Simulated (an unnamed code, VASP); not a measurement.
Lu in VASP and in the unnamed code

The input INCAR:

```
ALGO = Normal
EDIFF = 1E-6
ENCUT = 520
GGA = CA
ISIF = 2
ISMEAR = -1
LASPH = T
LCHARG = F
LREAL = F
LWAVE = F
NBANDS = 18
NELM = 80
PREC = Accurate
SIGMA = 0.03
```

File KPOINTS:

```
k-points
0
Gamma
  13 13 13
```

Contents of POSCAR:

```
Lu
1.0
    3.2028314110      0.0000000000      0.0000000000
    0.0000000000      3.2028314110      0.0000000000
    0.0000000000      0.0000000000      3.2028314110
Lu
1
Direct
    0.0000000000      0.0000000000      0.0000000000
```

Input for the unnamed code:

```yaml
crystal:
  lattice:
    - [3.202831411, 0.0, 0.0]
    - [0.0, 3.202831411, 0.0]
    - [0.0, 0.0, 3.202831411]
  atoms:
    - { symbol: Lu, position: [0.0, 0.0, 0.0] }
kpoints:
  mp_grid: { grid: [13, 13, 13] }
  band_path:
    path:
      - [0.0, 0.0, 0.0]
      - [0.0, 0.5, 0.0]
      - [0.5, 0.5, 0.0]
      - [0.0, 0.0, 0.0]
      - [0.5, 0.5, 0.5]
      - [0.0, 0.5, 0.0]
      - [0.5, 0.5, 0.5]
      - [0.5, 0.5, 0.0]
    npoints: 5
scf:
  occupations: { method: fermi_dirac, width: 0.03 }
hamiltonian:
  xc: lda
  pseudopotentials: { kind: all_electron, lapw: { basis_error: 0.00025 } }
output:
  forces: true
  stress: true
  eigenvalues: true
```

Alike in both runs: task single point; functional LDA; k mesh 13 × 13 × 13; occupations fermi-dirac, width 0.03 eV; no spin polarisation.

```csv
,VASP,unnamed code
version,VASP 6.6.1,unnamed code
potentials or method,"VASP PAW PBE potentials, release 64 (Lu), cutoff 520 eV","all-electron LAPW, scalar-relativistic"
```

|  | VASP | unnamed code | unnamed code less VASP |
| --- | --- | --- | --- |
| pressure (GPa) | -4.2 | -4.2 | +0.01 |

VASP's potentials were made for PBE, not for LDA. LDA's correlation is that of Perdew and Zunger in VASP and of Perdew and Wang (1992) in the unnamed code. The unnamed code ran all-electron here, and VASP with PAW potentials.

Spin-orbit coupling is off throughout.
